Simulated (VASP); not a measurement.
# Sr3Re (Pm-3m) in VASP: further runs

Sr3Re is run at these levels: PBE; tasks: single point, relaxation of cell and atoms.

Everything below comes from runs of VASP 6.6.1. Logs are shortened: lines on timing, memory, paths and dates and some standing lists are left out, and cuts for length are marked.

## 1. The cell of the first run

It takes space group Pm-3m (No. 221, cubic). The conventional cell has a = 4.785 Å, b = 4.785 Å, c = 4.785 Å, α = 90.00°, β = 90.00°, γ = 90.00°. Within 4.4 Å of Sr (site symmetry 4/mmm) lie 8 Sr at 3.38 Å and 4 Re at 3.38 Å. Re (site symmetry m-3m) has 12 Sr at 3.38 Å within 4.4 Å.

## 2. Single point, PBE

Contents of INCAR:

```
SYSTEM = Sr3Re
PREC     = Accurate       ! precision mode
ENCUT    = 520            ! plane-wave cutoff, eV
EDIFF    = 1E-6           ! SCF threshold, eV
ISMEAR   = 0              ! smearing method
SIGMA    = 0.1            ! smearing width, eV
LREAL    = .False.        ! projectors in reciprocal space
LASPH    = .True.         ! aspherical terms in the spheres
NELM     = 100            ! most SCF steps
ALGO     = Normal         ! electronic algorithm
ISIF     = 2              ! what is computed and relaxed
LWAVE    = .False.        ! write WAVECAR
LCHARG   = .False.        ! write CHGCAR
GGA      = PE             ! functional
NBANDS   = 26             ! bands
```

Contents of KPOINTS:

```
Automatic mesh
0
Gamma
  4 4 4
  0 0 0
```

Contents of POSCAR:

```
Sr3Re
1.0
    4.7852673761      0.0000000000      0.0000000000
    0.0000000000      4.7852673761      0.0000000000
    0.0000000000      0.0000000000      4.7852673761
Sr Re
3 1
Direct
    0.0000000000      0.5000000000      0.5000000000
    0.5000000000      0.0000000000      0.5000000000
    0.5000000000      0.5000000000      0.0000000000
    0.0000000000      0.0000000000      0.0000000000
```

Potentials or basis: VASP PAW PBE potentials, release 64 (Sr_sv, Re).

Launch:

```bash
> cat potpaw_PBE.64/Sr_sv/POTCAR potpaw_PBE.64/Re/POTCAR > POTCAR
> mpirun -np 1 vasp_std > vasp.out
```

OUTCAR:

```text
SYSTEM = Sr3Re
   PREC = Accurate
   ENCUT = 520
   EDIFF = 1E-6
   ISMEAR = 0
   LREAL = .False.
   LASPH = .True.
   NELM = 100
   ISIF = 2
   GGA = PE

 ion  position               nearest neighbor table
   1  0.000  0.500  0.500-   2 3.38   3 3.38   4 3.38   3 3.38   4 3.38   2 3.38   4 3.38   4 3.38
                             2 3.38   3 3.38   3 3.38   2 3.38
   2  0.500  0.000  0.500-   1 3.38   3 3.38   4 3.38   3 3.38   4 3.38   1 3.38   3 3.38   3 3.38
                             1 3.38   4 3.38   4 3.38   1 3.38
   3  0.500  0.500  0.000-   1 3.38   2 3.38   4 3.38   1 3.38   2 3.38   2 3.38   4 3.38   2 3.38
                             1 3.38   4 3.38   1 3.38   4 3.38
   4  0.000  0.000  0.000-   1 3.38   2 3.38   3 3.38   1 3.38   2 3.38   1 3.38   3 3.38   1 3.38
                             2 3.38   3 3.38   2 3.38   3 3.38

  LATTYP: Found a simple cubic cell.
 ALAT       =     4.7852673761

  Lattice vectors:

 A1 = (   4.7852673761,   0.0000000000,   0.0000000000)
 A2 = (   0.0000000000,   4.7852673761,   0.0000000000)
 A3 = (   0.0000000000,   0.0000000000,   4.7852673761)

Analysis of symmetry for initial positions (statically):
=====================================================================
 Subroutine PRICEL returns:
 Original cell was already a primitive cell.

 Routine SETGRP: Setting up the symmetry group for a
 simple cubic supercell.

 Subroutine GETGRP returns: Found 48 space group operations
 (whereof 48 operations were pure point group operations)
 out of a pool of 48 trial point group operations.

The static configuration has the point symmetry O_h .

Analysis of symmetry for dynamics (positions and initial velocities):
=====================================================================
 Subroutine PRICEL returns:
 Original cell was already a primitive cell.

 Routine SETGRP: Setting up the symmetry group for a
 simple cubic supercell.

 Subroutine GETGRP returns: Found 48 space group operations
 (whereof 48 operations were pure point group operations)
 out of a pool of 48 trial point group operations.

The dynamic configuration has the point symmetry O_h .

 Subroutine INISYM returns: Found 48 space group operations
 (whereof 48 operations are pure point group operations),
 and found     1 'primitive' translations

----------------------------------------------------------------------------------------

                                     Primitive cell

  volume of cell :     109.5768

  direct lattice vectors                    reciprocal lattice vectors
     4.785267376  0.000000000  0.000000000     0.208974739  0.000000000  0.000000000
     0.000000000  4.785267376  0.000000000     0.000000000  0.208974739  0.000000000
     0.000000000  0.000000000  4.785267376     0.000000000  0.000000000  0.208974739

  length of vectors
     4.785267376  4.785267376  4.785267376     0.208974739  0.208974739  0.208974739

  position of ions in fractional coordinates (direct lattice)
     0.000000000  0.500000000  0.500000000
     0.500000000  0.000000000  0.500000000
     0.500000000  0.500000000  0.000000000
     0.000000000  0.000000000  0.000000000

  ion indices of the primitive-cell ions
   primitive index   ion index
                 1           1
                 2           2
                 3           3
                 4           4

----------------------------------------------------------------------------------------

 KPOINTS: Automatic mesh

Automatic generation of k-mesh.
 Grid dimensions read from file:
 generate k-points for:    4    4    4

 Generating k-lattice:

  Cartesian coordinates                     Fractional coordinates (reciprocal lattice)
     0.052243685  0.000000000  0.000000000     0.250000000  0.000000000  0.000000000
     0.000000000  0.052243685  0.000000000     0.000000000  0.250000000  0.000000000
     0.000000000  0.000000000  0.052243685     0.000000000  0.000000000  0.250000000

  Length of vectors
     0.052243685  0.052243685  0.052243685

  Shift w.r.t. Gamma in fractional coordinates (k-lattice)
     0.000000000  0.000000000  0.000000000

 Subroutine IBZKPT returns following result:
 ===========================================

 Found     10 irreducible k-points:

 Following reciprocal coordinates:
            Coordinates               Weight
  0.000000  0.000000  0.000000      1.000000
  0.250000  0.000000  0.000000      6.000000
  0.500000  0.000000  0.000000      3.000000
  0.250000  0.250000  0.000000     12.000000
  0.500000  0.250000  0.000000     12.000000
  0.500000  0.500000  0.000000      3.000000
  0.250000  0.250000  0.250000      8.000000
  0.500000  0.250000  0.250000     12.000000
  0.500000  0.500000  0.250000      6.000000
  0.500000  0.500000  0.500000      1.000000
   k-points           NKPTS =     10   k-points in BZ     NKDIM =     10   number of bands    NBANDS=     26
   number of dos      NEDOS =    301   number of ions     NIONS =      4
   total plane-waves  NPLWV =  46656
   dimension x,y,z NGX =    36 NGY =   36 NGZ =   36
   dimension x,y,z NGXF=    72 NGYF=   72 NGZF=   72
   ions per type =               3   1
   NGX,Y,Z   is equivalent  to a cutoff of  12.51, 12.51, 12.51 a.u.
   NGXF,Y,Z  is equivalent  to a cutoff of  25.01, 25.01, 25.01 a.u.
 SYSTEM =  Sr3Re
   PREC   = accura    normal or accurate (medium, high low for compatibility)
   ISTART =      0    job   : 0-new  1-cont  2-samecut
   ICHARG =      2    charge: 1-file 2-atom 10-const
   ISPIN  =      1    spin polarized calculation?
   LNONCOLLINEAR =      F non collinear calculations
   LSORBIT =      F    spin-orbit coupling
   LASPH  =      T    aspherical Exc in radial PAW
   ENCUT  =  520.0 eV  38.22 Ry    6.18 a.u.   8.90  8.90  8.90*2*pi/ulx,y,z
   NELM   =    100;   NELMIN=  2; NELMDL= -5     # of ELM steps
   EDIFF  = 0.1E-05   stopping-criterion for ELM
   LREAL  =      F    real-space projection
   EDIFFG = 0.1E-04   stopping-criterion for IOM
   NSW    =      0    number of steps for IOM
   IBRION =     -1    ionic relax: 0-MD 1-quasi-New 2-CG
   NFREE  =      0    steps in history (QN), initial steepest desc. (CG)
   ISIF   =      2    stress and relaxation
   ISYM   =      2    0-nonsym 1-usesym 2-fastsym
   POTIM  = 0.5000    time-step for ionic-motion
   TEBEG  =    0.0;   TEEND  =   0.0 temperature during run
   PSTRESS=    0.0 pullay stress
   NELECT =      37.0000    total number of electrons
   NUPDOWN=      -1.0000    fix difference up-down
   EMIN   =  10.00;   EMAX   =-10.00  energy-range for DOS
   EFERMI =   0.00;   METHOD = LEGACY
   ISMEAR =     0;   SIGMA  =   0.10  broadening in eV -4-tet -1-fermi 0-gaus
   EFERMI_NEDOS =   21; number of points for ismear=-14 and -15
   IALGO  =     38    algorithm
   IMIX   =      4    mixing-type and parameters
     AMIX     =   0.40;   BMIX     =  1.00
     AMIX_MAG =   1.60;   BMIX_MAG =  1.00
  volume/ion in A,a.u.               =      27.39       184.87
  Fermi-wavevector in a.u.,A,eV,Ry     =   1.139994  2.154276 17.681942  1.299586
  Thomas-Fermi vector in A             =   2.276697
   LORBIT       =      0    0 simple, 1 ext, 2 COOP (PROOUT), +10 PAW based schemes
   GGA     = PE    functional components
   LHFCALC =     F    Hartree Fock is set to
   AEXX    =    0.0000 exact exchange contribution
   IVDW    =     0    specifies the selected vdW correction
   LEPSILON=     F    determine dielectric tensor
   LRPA    =     F    only Hartree local field effects (RPA)
 non-spin polarized calculation
 Gauss-broadening in eV      SIGMA  =   0.10
  energy-cutoff  :      520.00
  volume of cell :      109.58
 maximum number of plane-waves:      3016
 NGX is ok and might be reduce to    36

 number of electron      37.0000000 magnetization

 Free energy of the ion-electron system (eV)
  ---------------------------------------------------
  ext. energy  EPLUGINS =         0.00000000
  ---------------------------------------------------
  free energy    TOTEN  =       -12.80967232 eV

  energy without entropy =      -12.78672728  energy(sigma->0) =      -12.79819980

 E-fermi :   3.7506     XC(G=0):  -9.9405

 val. band max:        3.7399048329   @ k =   0.5000   0.2500   0.2500
 cond. band min:       3.8292922077   @ k =   0.5000   0.2500   0.0000
 fundamental gap:      0.0893873748
 Fermi energy:         3.7505677160

 k-point     1 :       0.0000    0.0000    0.0000
  band No.  band energies     occupation
      1     -31.5298      2.00000
      2     -31.2668      2.00000
      3     -31.2668      2.00000
      4     -14.1342      2.00000
      5     -14.1342      2.00000
      6     -14.1342      2.00000
[... 18 lines left out ...]
     25       7.4398      0.00000
     26       7.4398      0.00000

 k-point     2 :       0.2500    0.0000    0.0000
  band No.  band energies     occupation
      1     -31.4964      2.00000
      2     -31.3005      2.00000
      3     -31.2663      2.00000
      4     -14.0568      2.00000
      5     -14.0568      2.00000
      6     -14.0115      2.00000
[... 18 lines left out ...]
     25       6.9858      0.00000
     26       7.6200      0.00000

 k-point     3 :       0.5000    0.0000    0.0000
  band No.  band energies     occupation
      1     -31.4423      2.00000
      2     -31.3550      2.00000
      3     -31.2657      2.00000
      4     -13.9561      2.00000
      5     -13.9561      2.00000
      6     -13.7362      2.00000
[... 18 lines left out ...]
     25       7.4032      0.00000
     26       7.4273      0.00000

 k-point     4 :       0.2500    0.2500    0.0000
  band No.  band energies     occupation
      1     -31.4668      2.00000
      2     -31.3103      2.00000
      3     -31.2854      2.00000
      4     -14.1547      2.00000
      5     -13.9734      2.00000
      6     -13.7733      2.00000
[... 18 lines left out ...]
     25       6.5659      0.00000
     26       7.0452      0.00000

 k-point     5 :       0.5000    0.2500    0.0000
  band No.  band energies     occupation
      1     -31.4163      2.00000
      2     -31.3541      2.00000
      3     -31.2914      2.00000
      4     -14.1292      2.00000
      5     -13.8589      2.00000
      6     -13.8038      2.00000
[... 18 lines left out ...]
     25       6.5415      0.00000
     26       7.5384      0.00000

 k-point     6 :       0.5000    0.5000    0.0000
  band No.  band energies     occupation
      1     -31.3542      2.00000
      2     -31.3532      2.00000
      3     -31.3532      2.00000
      4     -14.2276      2.00000
      5     -13.9404      2.00000
      6     -13.6995      2.00000
[... 18 lines left out ...]
     25       5.6656      0.00000
     26       7.8173      0.00000

 k-point     7 :       0.2500    0.2500    0.2500
  band No.  band energies     occupation
      1     -31.4418      2.00000
      2     -31.3098      2.00000
      3     -31.3098      2.00000
      4     -14.3184      2.00000
      5     -13.7589      2.00000
      6     -13.7589      2.00000
[... 18 lines left out ...]
     25       6.3770      0.00000
     26       7.0925      0.00000

 k-point     8 :       0.5000    0.2500    0.2500
  band No.  band energies     occupation
      1     -31.3975      2.00000
      2     -31.3534      2.00000
      3     -31.3092      2.00000
      4     -14.3769      2.00000
      5     -13.8196      2.00000
      6     -13.7478      2.00000
[... 18 lines left out ...]
     25       6.2619      0.00000
     26       6.8950      0.00000

 k-point     9 :       0.5000    0.5000    0.2500
  band No.  band energies     occupation
      1     -31.3531      2.00000
      2     -31.3526      2.00000
      3     -31.3526      2.00000
      4     -14.5094      2.00000
      5     -13.9275      2.00000
      6     -13.7734      2.00000
[... 18 lines left out ...]
     25       6.0489      0.00000
     26       7.1689      0.00000

 k-point    10 :       0.5000    0.5000    0.5000
  band No.  band energies     occupation
      1     -31.3521      2.00000
      2     -31.3521      2.00000
      3     -31.3521      2.00000
      4     -14.6832      2.00000
      5     -13.9146      2.00000
      6     -13.9146      2.00000
[... 18 lines left out ...]
     25       6.2971      0.00000
     26       7.2369      0.00000

------------------------ aborting loop because EDIFF is reached ----------------------------------------

  FORCE on cell =-STRESS in cart. coord.  units (eV):
  Direction    XX          YY          ZZ          XY          YZ          ZX
  --------------------------------------------------------------------------------------
  -------------------------------------------------------------------------------------
  Total        4.6034348      4.6034348      4.6034348      0.0000000      0.0000000      0.0000000
  in kB       67.3091259     67.3091259     67.3091259      0.0000000      0.0000000      0.0000000
  external PRESSURE =      67.3091259 kB  Pullay stress =       0.0000000 kB

 VOLUME and BASIS-vectors are now :
 -----------------------------------------------------------------------------
  energy-cutoff  :      520.00
  volume of cell :      109.58
      direct lattice vectors                 reciprocal lattice vectors
     4.785267376  0.000000000  0.000000000     0.208974739  0.000000000  0.000000000
     0.000000000  4.785267376  0.000000000     0.000000000  0.208974739  0.000000000
     0.000000000  0.000000000  4.785267376     0.000000000  0.000000000  0.208974739

 POSITION                                       TOTAL-FORCE (eV/Angst)
 -----------------------------------------------------------------------------------
      0.00000      2.39263      2.39263         0.000000      0.000000      0.000000
      2.39263      0.00000      2.39263         0.000000      0.000000      0.000000
      2.39263      2.39263      0.00000         0.000000      0.000000      0.000000
      0.00000      0.00000      0.00000         0.000000      0.000000      0.000000
 -----------------------------------------------------------------------------------
    total drift:                                0.000000      0.000000      0.000000

  FREE ENERGIE OF THE ION-ELECTRON SYSTEM (eV)
  ---------------------------------------------------
  free  energy   TOTEN  =       -12.8096723239 eV

  energy  without entropy=      -12.7867272846  energy(sigma->0) =      -12.79819980
```

Run time: 17 s. Hardware: 1 thread of Intel Xeon 6975P-C (Granite Rapids), shared host; peak memory 0.21 GiB.

What came out:

```
Free energy            : -12.8097 eV
Pressure               : 6.7 GPa
Band gap on the k mesh : zero (an odd number of electrons rules out a gap without spin polarisation)
```

Caveat: the cell stands under pressure; spin-orbit coupling is left out, which moves the levels of the heavy elements.

(Part 1 of 2 ends here.)

The gap in the log of VASP goes by the Fermi energy; the results here count the filled bands.